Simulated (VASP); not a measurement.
# MgSe (F-43m) in VASP: settings compared, part 3 of 3

VASP 6.6.1. Earlier steps stand in the parts before.

## (5) Single point, slater exchange, lda correlation

This run uses another cell than the first one, of 26.17 Å³/atom.

Contents of INCAR:

```
ALGO = Normal ; EDIFF = 1E-6
ENCUT = 600 ; GGA = LIBXC
GGA_COMPAT = F ; ISIF = 2
ISMEAR = 0 ; LASPH = T
LCHARG = T ; LELF = T
LIBXC1 = LDA_X ; LIBXC2 = LDA_C_PW
LREAL = F ; LVHAR = T
LWAVE = F ; NBANDS = 11
NELM = 120 ; PREC = Accurate
SIGMA = 0.01
```

Contents of KPOINTS:

```
k-points
0
Gamma
  5 5 5
```

Contents of POSCAR:

```
MgSe
1.0
    0.0000000000      2.9689276900      2.9689276900
    2.9689276900      0.0000000000      2.9689276900
    2.9689276900      2.9689276900      0.0000000000
Mg Se
1 1
Direct
    0.0000000000      0.0000000000      0.0000000000
    0.2500000000      0.2500000000      0.2500000000
```

Potentials or basis: VASP PAW PBE potentials, release 64 (Mg, Se).

Command:

```
$ cat potpaw_PBE.64/Mg/POTCAR potpaw_PBE.64/Se/POTCAR > POTCAR
$ mpirun -np 1 vasp_std > vasp.out
```

OUTCAR:

```text
EDIFF = 1E-6
   ENCUT = 600
   GGA = LIBXC
   ISIF = 2
   ISMEAR = 0
   LASPH = T
   LREAL = F
   NELM = 120
   PREC = Accurate

 ion  position               nearest neighbor table
   1  0.000  0.000  0.000-   2 2.57   2 2.57   2 2.57   2 2.57
   2  0.250  0.250  0.250-   1 2.57   1 2.57   1 2.57   1 2.57

  LATTYP: Found a face centered cubic cell.
 ALAT       =     5.9378553800

  Lattice vectors:

 A1 = (   0.0000000000,   2.9689276900,   2.9689276900)
 A2 = (   2.9689276900,   0.0000000000,   2.9689276900)
 A3 = (   2.9689276900,   2.9689276900,   0.0000000000)

Analysis of symmetry for initial positions (statically):
=====================================================================
 Subroutine PRICEL returns:
 Original cell was already a primitive cell.

 Routine SETGRP: Setting up the symmetry group for a
 face centered cubic supercell.

 Subroutine GETGRP returns: Found 24 space group operations
 (whereof 24 operations were pure point group operations)
 out of a pool of 48 trial point group operations.

The static configuration has the point symmetry T_d .

Analysis of symmetry for dynamics (positions and initial velocities):
=====================================================================
 Subroutine PRICEL returns:
 Original cell was already a primitive cell.

 Routine SETGRP: Setting up the symmetry group for a
 face centered cubic supercell.

 Subroutine GETGRP returns: Found 24 space group operations
 (whereof 24 operations were pure point group operations)
 out of a pool of 48 trial point group operations.

The dynamic configuration has the point symmetry T_d .

 Subroutine INISYM returns: Found 24 space group operations
 (whereof 24 operations are pure point group operations),
 and found     1 'primitive' translations

----------------------------------------------------------------------------------------

                                     Primitive cell
[... 102 lines left out ...]
   LHFCALC =     F    Hartree Fock is set to
   AEXX    =    0.0000 exact exchange contribution
   IVDW    =     0    specifies the selected vdW correction
   LEPSILON=     F    determine dielectric tensor
   LRPA    =     F    only Hartree local field effects (RPA)
 non-spin polarized calculation
 Gauss-broadening in eV      SIGMA  =   0.01
  energy-cutoff  :      600.00
  volume of cell :       52.34
 maximum number of plane-waves:      1807
 NGX is ok and might be reduce to    36
   NGX = 17   NGY = 17   NGZ = 17

 number of electron       8.0000000 magnetization

 Free energy of the ion-electron system (eV)
  ---------------------------------------------------
  ext. energy  EPLUGINS =         0.00000000
  ---------------------------------------------------
  free energy    TOTEN  =        -8.42415942 eV

  energy without entropy =       -8.42415942  energy(sigma->0) =       -8.42415942

 E-fermi :   0.5569     XC(G=0):  -8.5187

 val. band max:        0.4594396845   @ k =   0.0000   0.0000   0.0000
 cond. band min:       2.8662407349   @ k =   0.0000   0.0000   0.0000
 fundamental gap:      2.4068010504
 Fermi energy:         0.5568954943

 k-point     1 :       0.0000    0.0000    0.0000
  band No.  band energies     occupation
      1     -11.2240      2.00000
      2       0.4594      2.00000
      3       0.4594      2.00000
      4       0.4594      2.00000
      5       2.8662      0.00000
      6       7.4684      0.00000
      7       7.4684      0.00000
      8       7.4684      0.00000
      9      10.7154      0.00000
     10      10.7154      0.00000
     11      11.8753      0.00000
[... 113 lines left out ...]
 k-point    10 :      -0.4000    0.4000    0.2000
  band No.  band energies     occupation
      1     -10.5231      2.00000
      2      -2.2004      2.00000
      3      -1.2981      2.00000
      4      -0.6365      2.00000
      5       5.4587      0.00000
      6       6.9069      0.00000
      7       7.3255      0.00000
      8       9.5673      0.00000
      9      10.9192      0.00000
     10      12.0754      0.00000
     11      14.9486      0.00000

------------------------ aborting loop because EDIFF is reached ----------------------------------------

  FORCE on cell =-STRESS in cart. coord.  units (eV):
  Direction    XX          YY          ZZ          XY          YZ          ZX
  --------------------------------------------------------------------------------------
  -------------------------------------------------------------------------------------
  Total       -0.4748311     -0.4748311     -0.4748311      0.0000000      0.0000000      0.0000000
  in kB      -14.5351961    -14.5351961    -14.5351961      0.0000000      0.0000000      0.0000000
  external PRESSURE =     -14.5351961 kB  Pullay stress =       0.0000000 kB

 VOLUME and BASIS-vectors are now :
 -----------------------------------------------------------------------------
  energy-cutoff  :      600.00
  volume of cell :       52.34
      direct lattice vectors                 reciprocal lattice vectors
     0.000000000  2.968927690  2.968927690    -0.168410973  0.168410973  0.168410973
     2.968927690  0.000000000  2.968927690     0.168410973 -0.168410973  0.168410973
     2.968927690  2.968927690  0.000000000     0.168410973  0.168410973 -0.168410973

 POSITION                                       TOTAL-FORCE (eV/Angst)
 -----------------------------------------------------------------------------------
      0.00000      0.00000      0.00000        -0.000000     -0.000000     -0.000000
      1.48446      1.48446      1.48446         0.000000      0.000000      0.000000
 -----------------------------------------------------------------------------------
    total drift:                                0.000000      0.000000      0.000000

  FREE ENERGIE OF THE ION-ELECTRON SYSTEM (eV)
  ---------------------------------------------------
  free  energy   TOTEN  =        -8.4241594210 eV

  energy  without entropy=       -8.4241594210  energy(sigma->0) =       -8.42415942
```

stdout:

```text
POSCAR found type information on POSCAR MgSe
 POSCAR found :  2 types and       2 ions
 scaLAPACK will be used
 -----------------------------------------------------------------------------
|                                                                             |
|                                                                             |
|     You enforced a specific xc type in the INCAR file but a different       |
|     I HOPE YOU KNOW WHAT YOU ARE DOING!                                     |
|                                                                             |
 -----------------------------------------------------------------------------

 LDA part: xc-table for (None,None), standard interpolation
 POSCAR, INCAR and KPOINTS ok, starting setup
 FFT: planning ... GRIDC
 FFT: planning ... GRID_SOFT
 FFT: planning ... GRID
 WAVECAR not read
 entering main loop
```

Wall time 9.6 s (1 thread of AMD EPYC 7R13 (Zen 3), shared host); peak memory 0.17 GiB.

Results:

* Free energy: -8.4242 eV
* Pressure: -1.5 GPa
* Band gap on the k mesh: 2.41 eV

Levels at points of the mesh, in eV from the valence-band top:
```
           k point  band 1  band 2  band 3  band 4  band 5  band 6  band 7  band 8
(0.00, 0.00, 0.00)  -11.68    0.00    0.00    0.00    2.41    7.01    7.01    7.01
```

Caveat: the PAW data sets were made with another functional, which shifts forces and pressure a little.

## (6) Summary

```csv
cell,gap on the mesh (eV),pressure (GPa)
"a = 4.084 Å, angles 60.0°, 2 atoms",2.78,3.0
"a = 4.123 Å, angles 60.0°, 2 atoms",2.65,1.3
"a = 4.161 Å, angles 60.0°, 2 atoms",2.52,-0.2
"a = 4.199 Å, angles 60.0°, 2 atoms",2.41,-1.5
```

Alike in all rows: task single point; level slater exchange, lda correlation; potentials or basis VASP PAW PBE potentials, release 64 (Mg, Se); no spin polarisation; k mesh 5 × 5 × 5; cutoff (eV) 600; smearing gaussian 0.01 eV.

Caveats: the PAW data sets were made with another functional, which shifts forces and pressure a little; the cell stands under pressure (at least some runs).

Total energies depend on the potentials used, so only differences within one code and one set of settings carry meaning.
